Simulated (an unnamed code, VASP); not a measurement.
# SiF2 in VASP and in the unnamed code

```
Si F
1.0
     4.97999    0.00000    0.00000
     0.00000    5.14174    0.00000
     0.00000    0.00000    3.50901
Si F
2 4
Direct
  0.00000 0.00000 0.00000
  0.50000 0.50000 0.50000
  0.28710 0.28742 0.00000
  0.71290 0.71258 0.00000
  0.78710 0.21258 0.50000
  0.21290 0.78742 0.50000
```

Alike in both runs: task relaxation of cell and atoms; functional PBE; k mesh 6 × 6 × 8; occupations gaussian, width 0.02 eV; no spin polarisation.

```csv
,VASP,unnamed code
version,VASP 6.6.1,unnamed code
potentials or method,"VASP PAW PBE potentials, release 64 (Si, F)","scalar-relativistic, plane waves, PAW"
plane-wave cutoff (eV),600,420
valence electrons in the cell,36,36
```

VASP gave:

```
gap on the k mesh at the Fermi level, each at its own relaxed structure (eV)  : 1.82
relaxed volume (Å³/atom)                                                      : 14.92
relaxed length of the cell vector where the two differ most in proportion (Å) : 3.471
```

Q: Estimate the unnamed code's values.

A: gap on the k mesh at the Fermi level, each at its own relaxed structure (eV): 1.79; relaxed volume (Å³/atom): 14.99; relaxed length of the cell vector where the two differ most in proportion (Å): 3.494.

Cost of the runs:

|  | VASP | unnamed code |
| --- | --- | --- |
| wall time | not given | 35 s |
| run on | 1 core | 1 thread |
| processor | AMD EPYC 7R13 | Intel Xeon 6975P-C (Granite Rapids) |
| launch command | `mpirun -np 1 vasp_std > vasp.out` | `dft run input.yaml --threads 1 --pin off --max-ram 2560MiB --backend cpu --events-out ev --progress --plain --runs-dir out` |

Each run was timed once on a shared host, so it is rough. The unnamed code's time covers its whole relaxation, of 9 steps. The unnamed code was a development build.
